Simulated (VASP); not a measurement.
**TiC: single point with LDA**

Crystal: TiC.

```xyz
2
Lattice="0.0000 2.1593 2.1593 2.1593 0.0000 2.1593 2.1593 2.1593 0.0000" Properties=species:S:1:pos:R:3 pbc="T T T"
Ti    0.0000    0.0000    0.0000
C     2.1593    2.1593    2.1593
```

```yaml
Program: VASP 6.6.1
Task: single point
Functional: LDA
Potentials_or_basis: VASP PAW LDA potentials, release 64 (Ti_sv, C)
Cutoff: 600 eV
k_mesh: 13 × 13 × 13
Occupations: fermi-dirac, width 0.05 eV
Spin: no spin polarisation
```

* Pressure: -10.0 GPa
* Band gap on the k mesh: zero (bands 8 and 9 overlap by 1.03 eV)

Levels at points of the mesh, in eV from the Fermi level:
```csv
k point,band 4,band 5,band 6,band 7,band 8,band 9,band 10,band 11,band 12,band 13
"(0.00, 0.00, 0.00)",-32.26,-12.25,0.63,0.63,0.63,1.70,1.70,1.70,1.73,1.73
```

Wall time 19 s on 1 thread of Intel Xeon 8481C (shared host), peak memory 0.15 GiB.

Caveat: the cell stands under tension.
